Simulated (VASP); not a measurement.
A run of VASP 6.6.1:

File INCAR:

```
SYSTEM = SnGeTe2
PREC = Accurate
ENCUT = 500
EDIFF = 1E-6
ISMEAR = 0
SIGMA = 0.1
LREAL = .FALSE.
LASPH = .TRUE.
NELM = 120
ALGO = Normal
ISIF = 2
LWAVE = .FALSE.
LCHARG = .FALSE.
GGA = PE
NBANDS = 50
GGA_COMPAT = .FALSE.
```

KPOINTS

```
regular mesh
0
G
  4 4 2
  0 0 0
```

POSCAR

```
SnGeTe2
1.0
    4.5166749051      0.0000000000     -0.0091137201
    0.0000000000      4.3792223793      0.0000000000
   -0.0228017310      0.0000000000     12.5352285253
Sn Ge Te
2 2 4
Direct
    0.2396166186      0.7500000000      0.6344585186
    0.7603833814      0.2500000000      0.3655414814
    0.3221863170      0.7500000000      0.1322444308
    0.6778136830      0.2500000000      0.8677555692
    0.2651672037      0.7500000000      0.8778095178
    1.2498309211      0.7500000000      0.3642206256
    0.7348327963      0.2500000000      0.1221904822
   -0.2498309211      0.2500000000      0.6357793744
```

Potentials or basis: VASP PAW PBE potentials, release 64 (Sn_d, Ge_d, Te).

Run with:

```console
$ cat potpaw_PBE.64/Sn_d/POTCAR potpaw_PBE.64/Ge_d/POTCAR potpaw_PBE.64/Te/POTCAR > POTCAR
$ mpirun -np 1 vasp_std > vasp.out
```

Hardware: 1 thread of Intel Xeon 8259CL, with other jobs on the host.

Estimate the wall time of this run.

Run time: 6.9 min on 1 thread of Intel Xeon 8259CL, on a shared host, peak memory 0.45 GiB. Counts: scf iterations 15, k points 18.
